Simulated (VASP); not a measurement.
A run of VASP 6.6.1:

INCAR

```
PREC = Accurate ; ENCUT = 600
EDIFF = 1E-6 ; ISMEAR = -1
SIGMA = 0.1 ; LREAL = F
LASPH = T ; NELM = 120
ALGO = Normal ; ISIF = 2
LWAVE = F ; LCHARG = F
GGA = CA ; NBANDS = 8
GGA_COMPAT = F
```

KPOINTS

```
regular mesh
0
Gamma
  25 25 25
```

File POSCAR:

```
C
1.0
    0.0000000000      1.3439825649      1.3439825649
    1.3439825649      0.0000000000      1.3439825649
    1.3439825649      1.3439825649      0.0000000000
C
1
Direct
    0.0000000000      0.0000000000      0.0000000000
```

Potentials or basis: VASP PAW LDA potentials, release 64 (C).

Launch:

```console
$ cat potpaw_LDA.64/C/POTCAR > POTCAR
$ mpirun -np 1 vasp_std > vasp.out
```

Hardware: 1 thread of Intel Xeon 8481C (shared host).

How long does it take, and how much memory?

It took 5.3 s on 1 thread of Intel Xeon 8481C (shared host), peak memory 0.12 GiB. Counts: scf iterations 9, k points 455.
